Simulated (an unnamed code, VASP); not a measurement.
Two plane-wave programs on HPbNO4

File INCAR:

```
SYSTEM = HPbNO4
ALGO = Normal ; EDIFF = 1E-8
ENCUT = 520 ; GGA = PE
GGA_COMPAT = .FALSE. ; ISIF = 2
ISMEAR = -1 ; LASPH = .TRUE.
LCHARG = .FALSE. ; LEFG = .TRUE.
LREAL = .FALSE. ; LWAVE = .FALSE.
NBANDS = 57 ; NELM = 120
PREC = Accurate ; SIGMA = 0.05
```

File KPOINTS:

```
k-points
0
G
  5 6 4
  0 0 0
```

The input POSCAR:

```
HPbNO4
1.0
    6.8587700000      0.0000000000      0.0000000000
    0.0000000000      4.2286500000      0.0000000000
   -3.3910100000      0.0000000000      7.2745900000
H Pb N O
2 2 2 8
Direct
    0.2254900000      0.7500000000      0.5073000000
    0.7745100000      0.2500000000      0.4927000000
    0.3022900000      0.2500000000      0.2849400000
    0.6977100000      0.7500000000      0.7150600000
    0.2148400000      0.7500000000      0.8356700000
    0.7851600000      0.2500000000      0.1643300000
    0.3307800000      0.7500000000      0.4533800000
    0.4090900000      0.7500000000      0.8690100000
    0.1550800000      0.7500000000      0.9653700000
    0.0708300000      0.7500000000      0.6695500000
    0.6692200000      0.2500000000      0.5466100000
    0.5909100000      0.2500000000      0.1309900000
    0.8449200000      0.2500000000      0.0346300000
    0.9291700000      0.2500000000      0.3304500000
```

Contents of input.yaml:

```yaml
crystal:
  lattice:
    - [6.85877, 0.0, 0.0]
    - [0.0, 4.22865, 0.0]
    - [-3.39101, 0.0, 7.27459]
  atoms:
    - { symbol: H, position: [0.22549, 0.75, 0.5073] }
    - { symbol: H, position: [0.77451, 0.25, 0.4927] }
    - { symbol: Pb, position: [0.30229, 0.25, 0.28494] }
    - { symbol: Pb, position: [0.69771, 0.75, 0.71506] }
    - { symbol: "N", position: [0.21484, 0.75, 0.83567] }
    - { symbol: "N", position: [0.78516, 0.25, 0.16433] }
    - { symbol: O, position: [0.33078, 0.75, 0.45338] }
    - { symbol: O, position: [0.40909, 0.75, 0.86901] }
    - { symbol: O, position: [0.15508, 0.75, 0.96537] }
    - { symbol: O, position: [0.07083, 0.75, 0.66955] }
    - { symbol: O, position: [0.66922, 0.25, 0.54661] }
    - { symbol: O, position: [0.59091, 0.25, 0.13099] }
    - { symbol: O, position: [0.84492, 0.25, 0.03463] }
    - { symbol: O, position: [0.92917, 0.25, 0.33045] }
hamiltonian:
  xc: pbe
  pseudopotentials: { kind: paw, frozen_core: stored }
kpoints:
  mp_grid: { grid: [5, 6, 4] }
scf:
  occupations: { method: fermi_dirac, width: 0.05 }
output:
  forces: true
  stress: true
  eigenvalues: true
  efg: {}
```

Alike in both runs: task electric field gradients; functional PBE; k mesh 5 × 6 × 4; occupations fermi-dirac, width 0.05 eV; no spin polarisation.

```csv
,VASP,unnamed code
version,VASP 6.6.1,unnamed code
potentials or method,"VASP PAW PBE potentials, release 64 (H, Pb_d, N, O)",unnamed-code PAW
plane-wave cutoff (eV),520,420
valence electrons in the cell,88,88
```

```csv
,VASP,unnamed code,unnamed code less VASP
gap on the k mesh at the Fermi level (eV),3.06,3.08,+0.020
least direct gap on the mesh (eV),3.27,3.29,+0.021
pressure (GPa),0.6,0.0,-0.57
"traceless stress, the component that is largest in VASP (GPa)",-0.74,0.04,+0.784
rms of the force components (eV/Å),0.151,0.002,-0.1493
size of Vzz on the site where it differs most (V/Å²),6.1,14.0,+7.89
```

Atom by atom the forces differ by 0.151 eV/Å (rms over components). One of these differences is far larger than is usual between the two programs; its cause wasn't traced. The functional is the same, so the differences come from potentials, cutoffs and numerics.

Spin-orbit coupling is off throughout. Noted on VASP's run: the standard files for N, O and F lose accuracy on very short bonds. Noted on the unnamed code's run: odd divisions of the mesh miss points on the zone boundary, where band edges often lie, so the gap on the mesh can be too wide.

Time and hardware:

|  | VASP | unnamed code |
| --- | --- | --- |
| wall time | not given | 5.3 s |
| run on | 1 core | 8 threads |
| processor | Intel Xeon Platinum 8488C (Sapphire Rapids) | Arm Neoverse V1 |
| launch command | `mpirun -np 1 vasp_std > vasp.out` | `dft run input.yaml --threads 8 --pin off --max-ram 20480MiB --backend cpu --events-out ev --progress --plain --runs-dir out` |

Each time is that of a single run on a shared host, so it is rough. A time includes anything else that the run computed. The unnamed code was a development build. These times show the scale of the cost.
